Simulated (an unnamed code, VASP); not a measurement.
**One calculation of Pd2PtS6, two programs**

```
CELL_PARAMETERS angstrom
3.08566 1.78151 6.28468
-3.08566 1.78151 6.28468
0.00000 -3.56302 6.28468
ATOMIC_POSITIONS crystal
Pd 0.33335 0.33335 0.33335
Pd 0.66665 0.66665 0.66665
Pt 0.00000 0.00000 0.00000
S 0.06547 0.73251 0.39861
S 0.39861 0.06547 0.73251
S 0.73251 0.39861 0.06547
S 0.93453 0.26749 0.60139
S 0.26749 0.60139 0.93453
S 0.60139 0.93453 0.26749
```

Alike in both runs: functional PBE; k mesh 6 × 6 × 6; occupations gaussian, width 0.02 eV; no spin polarisation.

The unnamed code relaxed the structure, and its values are those at the end. VASP's run is a single point on that final structure, the one shown.

|  | VASP | unnamed code |
| --- | --- | --- |
| version | VASP 6.6.1 | unnamed code |
| potentials or method | VASP PAW PBE potentials, release 64 (Pd, Pt, S), cutoff 520 eV | scalar-relativistic, plane waves, PAW |
| valence electrons in the cell | 66 | 90 |

|  | VASP | unnamed code | unnamed code less VASP |
| --- | --- | --- | --- |
| gap on the k mesh at the Fermi level (eV) | 1.03 | 1.03 | +0.001 |
| least direct gap on the mesh (eV) | 1.18 | 1.18 | -0.001 |
| pressure (GPa) | -0.3 | 0.0 | +0.30 |
| rms of the force components (eV/Å) | 0.015 | 0.000 | -0.0147 |

VASP's potentials hold 66 valence electrons a cell and the unnamed code's 90, so a difference there can come from the potentials and not from the codes.

Spin-orbit coupling is off throughout.

Run times:

|  | unnamed code | VASP |
| --- | --- | --- |
| wall time | 37 s | not given |
| run on | 1 thread | 1 core |
| processor | Intel Xeon 6975P-C (Granite Rapids) | Intel Xeon Platinum 8488C (Sapphire Rapids) |
| launch command | `dft run input.yaml --threads 1 --pin off --max-ram 2560MiB --backend cpu --events-out ev --progress --plain --runs-dir out` | `mpirun -np 1 vasp_std > vasp.out` |

Each time is that of a single run on a host shared with other jobs, which can slow it. The unnamed code's time covers its whole relaxation, of 2 steps. The unnamed code was a development build.
